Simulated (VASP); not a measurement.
# Si2N (P4/nmm) in VASP: relaxation of cell and atoms with PBE

Aim: the relaxation of cell and atoms of Si2N with PBE.

Program: VASP 6.6.1. These are calculated values, not measurements. Logs are shortened: lines on timing, memory, paths and dates and some standing lists are left out, and cuts for length are marked.

### 1 The cell of the first run

Symmetry: P4/nmm, No. 129, tetragonal system. The conventional cell has a = 3.662 Å, b = 3.662 Å, c = 6.451 Å, α = 90.00°, β = 90.00°, γ = 90.00°. Si (site symmetry 4mm) has 1 N at 1.71 Å within 2.3 Å. Within 2.9 Å of Si (site symmetry 4mm) lie 1 N at 2.20 Å and 5 Si at 2.54 to 2.60 Å. N (site symmetry 4mm) has 2 Si at 1.71 to 2.20 Å within 2.3 Å.

The cell was generated, and may not be a known phase.

### 2 Relaxation of cell and atoms, PBE

INCAR reads:

```
PREC = Accurate
ENCUT = 600
EDIFF = 1E-7
ISMEAR = 0
SIGMA = 0.2
LREAL = False
LASPH = True
NELM = 120
ALGO = Normal
ISIF = 3
LWAVE = False
LCHARG = False
GGA = PE
IBRION = 2
NSW = 36
EDIFFG = -0.08
GGA_COMPAT = False
NELMIN = 4
```

KPOINTS reads:

```
regular mesh
0
Gamma
  4 4 3
```

POSCAR reads:

```
Si2N
1.0
    3.6623526000      0.0000000000      0.0000000000
    0.0000000000      3.6623526000      0.0000000000
    0.0000000000      0.0000000000      6.4505562600
Si N
4 2
Direct
    0.5000000000      0.0000000000      0.9133582100
    0.0000000000      0.5000000000      0.0866417900
    0.5000000000      0.0000000000      0.5191141500
    0.0000000000      0.5000000000      0.4808858500
    0.5000000000      0.0000000000      0.1784212100
    0.0000000000      0.5000000000      0.8215787900
```

Potentials or basis: VASP PAW PBE potentials, release 64 (Si, N).

The run is started by

```console
$ cat potpaw_PBE.64/Si/POTCAR potpaw_PBE.64/N/POTCAR > POTCAR
$ mpirun -np 1 vasp_std > vasp.out
```

OUTCAR:

```text
PREC = Accurate
   ENCUT = 600
   EDIFF = 1E-7
   ISMEAR = 0
   LREAL = False
   LASPH = True
   NELM = 120
   ISIF = 3
   GGA = PE
   IBRION = 2
   NSW = 36
   EDIFFG = -0.08
   NELMIN = 4

 ion  position               nearest neighbor table
   1  0.500  0.000  0.913-   5 1.71   3 2.54   2 2.82   2 2.82   2 2.82   2 2.82
   2  0.000  0.500  0.087-   6 1.71   4 2.54   1 2.82   1 2.82   1 2.82   1 2.82
   3  0.500  0.000  0.519-   5 2.20   1 2.54   4 2.60   4 2.60   4 2.60   4 2.60
   4  0.000  0.500  0.481-   6 2.20   2 2.54   3 2.60   3 2.60   3 2.60   3 2.60
   5  0.500  0.000  0.178-   1 1.71   3 2.20
   6  0.000  0.500  0.822-   2 1.71   4 2.20

  LATTYP: Found a simple tetragonal cell.
 ALAT       =     3.6623526000
 C/A-ratio  =     1.7613149154

  Lattice vectors:

 A1 = (   3.6623526000,   0.0000000000,   0.0000000000)
 A2 = (   0.0000000000,   3.6623526000,   0.0000000000)
 A3 = (   0.0000000000,   0.0000000000,   6.4505562600)

Analysis of symmetry for initial positions (statically):
=====================================================================
 Subroutine PRICEL returns:
 Original cell was already a primitive cell.

 Routine SETGRP: Setting up the symmetry group for a
 simple tetragonal supercell.

 Subroutine GETGRP returns: Found 16 space group operations
 (whereof  8 operations were pure point group operations)
 out of a pool of 16 trial point group operations.

The static configuration has the point symmetry D_2d.
 The point group associated with its full space group is D_4h.

Analysis of symmetry for dynamics (positions and initial velocities):
=====================================================================
 Subroutine PRICEL returns:
 Original cell was already a primitive cell.

 Routine SETGRP: Setting up the symmetry group for a
 simple tetragonal supercell.

 Subroutine GETGRP returns: Found 16 space group operations
 (whereof  8 operations were pure point group operations)
 out of a pool of 16 trial point group operations.

The dynamic configuration has the point symmetry D_2d.
 The point group associated with its full space group is D_4h.

 Subroutine INISYM returns: Found 16 space group operations
 (whereof  8 operations are pure point group operations),
 and found     1 'primitive' translations

----------------------------------------------------------------------------------------

                                     Primitive cell

  volume of cell :      86.5202

  direct lattice vectors                    reciprocal lattice vectors
     3.662352600  0.000000000  0.000000000     0.273048532  0.000000000  0.000000000
     0.000000000  3.662352600  0.000000000     0.000000000  0.273048532  0.000000000
     0.000000000  0.000000000  6.450556260     0.000000000  0.000000000  0.155025390

  length of vectors
     3.662352600  3.662352600  6.450556260     0.273048532  0.273048532  0.155025390

  position of ions in fractional coordinates (direct lattice)
     0.500000000  0.000000000  0.913358210
     0.000000000  0.500000000  0.086641790
     0.500000000  0.000000000  0.519114150
     0.000000000  0.500000000  0.480885850
     0.500000000  0.000000000  0.178421210
     0.000000000  0.500000000  0.821578790

  ion indices of the primitive-cell ions
   primitive index   ion index
                 1           1
                 2           2
                 3           3
                 4           4
                 5           5
                 6           6

----------------------------------------------------------------------------------------

 KPOINTS: regular mesh

Automatic generation of k-mesh.
 Grid dimensions read from file:
 generate k-points for:    4    4    3

 Generating k-lattice:

  Cartesian coordinates                     Fractional coordinates (reciprocal lattice)
     0.068262133  0.000000000  0.000000000     0.250000000  0.000000000  0.000000000
     0.000000000  0.068262133  0.000000000     0.000000000  0.250000000  0.000000000
     0.000000000  0.000000000  0.051675130     0.000000000  0.000000000  0.333333333

  Length of vectors
     0.068262133  0.068262133  0.051675130

  Shift w.r.t. Gamma in fractional coordinates (k-lattice)
     0.000000000  0.000000000  0.000000000

 Subroutine IBZKPT returns following result:
 ===========================================

 Found     12 irreducible k-points:

 Following reciprocal coordinates:
            Coordinates               Weight
  0.000000  0.000000  0.000000      1.000000
  0.250000  0.000000  0.000000      4.000000
  0.500000  0.000000  0.000000      2.000000
  0.250000  0.250000  0.000000      4.000000
  0.500000  0.250000  0.000000      4.000000
  0.500000  0.500000  0.000000      1.000000
  0.000000  0.000000  0.333333      2.000000
  0.250000  0.000000  0.333333      8.000000
  0.500000  0.000000  0.333333      4.000000
  0.250000  0.250000  0.333333      8.000000
  0.500000  0.250000  0.333333      8.000000
  0.500000  0.500000  0.333333      2.000000
   k-points           NKPTS =     12   k-points in BZ     NKDIM =     12   number of bands    NBANDS=     17
   number of dos      NEDOS =    301   number of ions     NIONS =      6
   total plane-waves  NPLWV =  48600
   dimension x,y,z NGX =    30 NGY =   30 NGZ =   54
   dimension x,y,z NGXF=    60 NGYF=   60 NGZF=  108
   ions per type =               4   2
   NGX,Y,Z   is equivalent  to a cutoff of  13.62, 13.62, 13.92 a.u.
   NGXF,Y,Z  is equivalent  to a cutoff of  27.24, 27.24, 27.83 a.u.
 SYSTEM =  unknown system
   PREC   = accura    normal or accurate (medium, high low for compatibility)
   ISTART =      0    job   : 0-new  1-cont  2-samecut
   ICHARG =      2    charge: 1-file 2-atom 10-const
   ISPIN  =      1    spin polarized calculation?
   LNONCOLLINEAR =      F non collinear calculations
   LSORBIT =      F    spin-orbit coupling
   LASPH  =      T    aspherical Exc in radial PAW
   ENCUT  =  600.0 eV  44.10 Ry    6.64 a.u.   7.31  7.31 12.88*2*pi/ulx,y,z
   NELM   =    120;   NELMIN=  4; NELMDL= -5     # of ELM steps
   EDIFF  = 0.1E-06   stopping-criterion for ELM
   LREAL  =      F    real-space projection
   EDIFFG = -.8E-01   stopping-criterion for IOM
   NSW    =     36    number of steps for IOM
   IBRION =      2    ionic relax: 0-MD 1-quasi-New 2-CG
   NFREE  =      1    steps in history (QN), initial steepest desc. (CG)
   ISIF   =      3    stress and relaxation
   ISYM   =      2    0-nonsym 1-usesym 2-fastsym
   POTIM  = 0.5000    time-step for ionic-motion
   TEBEG  =    0.0;   TEEND  =   0.0 temperature during run
   PSTRESS=    0.0 pullay stress
   NELECT =      26.0000    total number of electrons
   NUPDOWN=      -1.0000    fix difference up-down
   EMIN   =  10.00;   EMAX   =-10.00  energy-range for DOS
   EFERMI =   0.00;   METHOD = LEGACY
   ISMEAR =     0;   SIGMA  =   0.20  broadening in eV -4-tet -1-fermi 0-gaus
   EFERMI_NEDOS =   21; number of points for ismear=-14 and -15
   IALGO  =     38    algorithm
   IMIX   =      4    mixing-type and parameters
     AMIX     =   0.40;   BMIX     =  1.00
     AMIX_MAG =   1.60;   BMIX_MAG =  1.00
  volume/ion in A,a.u.               =      14.42        97.31
  Fermi-wavevector in a.u.,A,eV,Ry     =   1.096546  2.072171 16.359819  1.202413
  Thomas-Fermi vector in A             =   2.232890
   LORBIT       =      0    0 simple, 1 ext, 2 COOP (PROOUT), +10 PAW based schemes
   GGA     = PE    functional components
   LHFCALC =     F    Hartree Fock is set to
   AEXX    =    0.0000 exact exchange contribution
   IVDW    =     0    specifies the selected vdW correction
   LEPSILON=     F    determine dielectric tensor
   LRPA    =     F    only Hartree local field effects (RPA)
 conjugate gradient relaxation of ions
 non-spin polarized calculation
 Gauss-broadening in eV      SIGMA  =   0.20
  energy-cutoff  :      600.00
  volume of cell :       86.52
 maximum number of plane-waves:      2937
 NGX is ok and might be reduce to    30

--------------------------------------- Ionic step        1  -------------------------------------------

 number of electron      25.9999998 magnetization

 Free energy of the ion-electron system (eV)
  ---------------------------------------------------
  ext. energy  EPLUGINS =         0.00000000
  ---------------------------------------------------
  free energy    TOTEN  =       -34.30566687 eV

  energy without entropy =      -34.25250014  energy(sigma->0) =      -34.27908351

------------------------ aborting loop because EDIFF is reached ----------------------------------------

  FORCE on cell =-STRESS in cart. coord.  units (eV):
  Direction    XX          YY          ZZ          XY          YZ          ZX
  --------------------------------------------------------------------------------------
  -------------------------------------------------------------------------------------
  Total       -2.8648932     -2.8648932     -7.6387202      0.0000000     -0.0000000      0.0000000
  in kB      -53.0519739    -53.0519739   -141.4535033      0.0000000     -0.0000000      0.0000000
  external PRESSURE =     -82.5191504 kB  Pullay stress =       0.0000000 kB
[... 101 lines left out ...]
  FREE ENERGIE OF THE ION-ELECTRON SYSTEM (eV)
  ---------------------------------------------------
  free  energy   TOTEN  =       -34.7185227598 eV

  energy  without entropy=      -34.6853369173  energy(sigma->0) =      -34.70192984

 E-fermi :  10.1424     XC(G=0): -11.3180

 val. band max:       10.0205923236   @ k =   0.5000   0.2500   0.3333
 cond. band min:      10.2568325221   @ k =   0.5000   0.0000   0.3333
 fundamental gap:      0.2362401985
 Fermi energy:        10.1423814437

 k-point     1 :       0.0000    0.0000    0.0000
  band No.  band energies     occupation
      1      -8.9176      2.00000
      2      -6.8818      2.00000
      3      -2.5387      2.00000
      4       0.9046      2.00000
      5       1.7339      2.00000
      6       3.4563      2.00000
[... 217 lines left out ...]
      4      -0.0974      2.00000
      5       1.0507      2.00000
      6       1.0507      2.00000
[... 9 lines left out ...]
     16      12.3660      0.00000
     17      14.5076      0.00000

[... ionic steps 4 to 15 ...]

--------------------------------------- Ionic step       16  -------------------------------------------

 number of electron      26.0000001 magnetization

------------------------ aborting loop because EDIFF is reached ----------------------------------------
[... 75 lines left out ...]
--------------------------------------- Ionic step       18  -------------------------------------------

 number of electron      26.0000003 magnetization

 Free energy of the ion-electron system (eV)
  ---------------------------------------------------
  ext. energy  EPLUGINS =         0.00000000
  ---------------------------------------------------
  free energy    TOTEN  =       -35.93260264 eV

  energy without entropy =      -35.90860775  energy(sigma->0) =      -35.92060519

 E-fermi :   9.1621     XC(G=0): -11.1272

 val. band max:        8.9498363349   @ k =   0.5000   0.2500   0.3333
 cond. band min:       9.3780730475   @ k =   0.5000   0.2500   0.0000
 fundamental gap:      0.4282367126
 Fermi energy:         9.1621048571

 k-point     1 :       0.0000    0.0000    0.0000
  band No.  band energies     occupation
      1      -8.9928      2.00000
      2      -6.6878      2.00000
      3      -2.9880      2.00000
      4       0.1674      2.00000
      5       1.8848      2.00000
      6       3.3606      2.00000
[... 262 lines left out ...]
  FREE ENERGIE OF THE ION-ELECTRON SYSTEM (eV)
  ---------------------------------------------------
  free  energy   TOTEN  =       -35.9326026406 eV

  energy  without entropy=      -35.9086077470  energy(sigma->0) =      -35.92060519

 reached required accuracy - stopping structural energy minimisation
```

Wall time 7.7 min (1 thread of Intel Xeon (Emerald Rapids), shared host); peak memory 0.21 GiB.

Results:

```
Free energy                           : -35.9326 eV
Relaxed volume                        : 12.40 Å³/atom
Relaxed cell                          : a = 3.466 Å, b = 3.466 Å, c = 6.194 Å, α = 90.00°, β = 90.00°, γ = 90.00°
Space group after relaxing (to 0.1 Å) : P4/nmm (No. 129)
Energy gained by relaxing             : 271.2 meV/atom
Ionic steps                           : 18
Pressure after relaxing               : -0.7 GPa
Largest force after relaxing          : 0.027 eV/Å
Band gap on the k mesh                : zero (bands 13 and 14 overlap by 3.60 eV)
```

Forces on the atoms (eV/Å):
```
Si   0.000  0.000  0.016
Si   0.000  0.000 -0.016
Si   0.000  0.000  0.027
Si   0.000  0.000 -0.027
N    0.000  0.000  0.027
N    0.000  0.000 -0.027
```

The path:
| step | energy change (eV) | largest force (eV/Å) | pressure (GPa) | volume (Å³) |
| --- | --- | --- | --- | --- |
| 1 | 0.0000 | 1.7366 | -8.25 | 86.52 |
| 2 | -0.3799 | 3.4754 | 8.08 | 77.51 |
| 3 | -0.4129 | 2.7131 | 3.75 | 79.29 |
| 4 | -0.7199 | 1.9286 | 5.17 | 77.05 |
| 5 | -0.7665 | 2.5950 | 16.54 | 70.58 |
| 6 | -0.9326 | 1.2630 | 9.14 | 73.98 |
| 7 | -0.9431 | 0.9591 | 10.67 | 73.11 |
| 8 | -1.1861 | 1.4582 | 4.17 | 74.98 |
| 9 | -1.2903 | 1.8511 | -2.56 | 77.45 |
| 10 | -1.4285 | 1.1564 | -2.77 | 77.70 |
| 11 | -1.5223 | 0.6070 | -2.61 | 78.09 |
| 12 | -1.5228 | 0.6681 | -2.57 | 78.12 |
| 13 | -1.5627 | 0.6528 | -1.15 | 77.01 |
| 14 | -1.5893 | 0.6225 | 1.76 | 75.02 |
| 15 | -1.6132 | 0.2994 | 0.36 | 74.76 |
| 16 | -1.6156 | 0.4111 | -0.19 | 74.65 |
| 17 | -1.6244 | 0.1716 | -0.50 | 74.52 |
| 18 | -1.6269 | 0.0272 | -0.72 | 74.41 |

Final structure:
```
Si N
1.0
     3.46581    0.00000    0.00000
     0.00000    3.46581    0.00000
     0.00000    0.00000    6.19450
Si N
4 2
Direct
  0.50000 0.00000 0.86476
  0.00000 0.50000 0.13524
  0.50000 0.00000 0.45434
  0.00000 0.50000 0.54566
  0.50000 0.00000 0.14850
  0.00000 0.50000 0.85150
```

Levels at points of the mesh, in eV from the Fermi level:
```csv
k point,band 9,band 10,band 11,band 12,band 13,band 14,band 15,band 16,band 17
"(0.00, 0.00, 0.00)",-3.25,-3.25,-2.46,-0.97,-0.97,0.42,1.58,3.53,4.52
"(0.50, 0.00, 0.00)",-4.05,-4.05,-1.47,-1.47,1.40,1.40,1.54,1.54,2.80
"(0.50, 0.50, 0.00)",-5.08,-5.08,-4.70,-4.70,-0.41,-0.41,3.18,3.18,3.39
```

Caveat: the k points lie up to 0.45 Å⁻¹ apart in the final cell, too coarse for converged energies and pressures of a metal.

The gap in the log of VASP goes by the Fermi energy; the results here count the filled bands.